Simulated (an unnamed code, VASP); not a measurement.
**Two plane-wave programs on B**

```
B
1.0
     4.12163    0.00000    0.00000
     0.00000    4.19959    0.00000
     0.00000    0.00000    3.41657
B
8
Cartesian
  0.0000 0.0000 2.5608
  2.0608 2.0998 2.5641
  0.0000 0.0000 0.8558
  2.0608 2.0998 0.8525
  2.6316 3.5927 0.0000
  1.4901 0.6069 0.0000
  0.5707 2.7067 1.7083
  3.5509 1.4929 1.7083
```

Alike in both runs: task relaxation of cell and atoms; functional PBE; k mesh 10 × 10 × 12; occupations gaussian, width 0.1 eV; no spin polarisation.

```csv
,VASP,unnamed code
version,VASP 6.6.1,unnamed code
potentials or method,"VASP PAW PBE potentials, release 64 (B)","scalar-relativistic, plane waves, PAW"
plane-wave cutoff (eV),600,420
valence electrons in the cell,24,24
```

|  | VASP | unnamed code | unnamed code less VASP |
| --- | --- | --- | --- |
| gap on the k mesh at the Fermi level, each at its own relaxed structure (eV) | none | none | - |
| relaxed volume (Å³/atom) | 7.38 | 7.39 | +0.005 |
| relaxed length of the cell vector where the two differ most in proportion (Å) | 4.123 | 4.150 | +0.0277 |

A gap of «none» marks a metal or a gap that the smearing closes.

How long it took:

|  | VASP | unnamed code |
| --- | --- | --- |
| wall time | not given | 109 s |
| run on | 1 core | 1 thread |
| processor | AMD EPYC 9R45 (Zen 5) | Intel Xeon Platinum 8375C (Ice Lake) |
| launch command | `mpirun -np 1 vasp_std > vasp.out` | `dft run input.yaml --threads 1 --pin off --max-ram 2560MiB --backend cpu --events-out ev --progress --plain --runs-dir out` |

Each run was timed once on a host shared with other jobs, which can slow it. The unnamed code's time covers its whole relaxation, of 8 steps. The unnamed code was a development build.
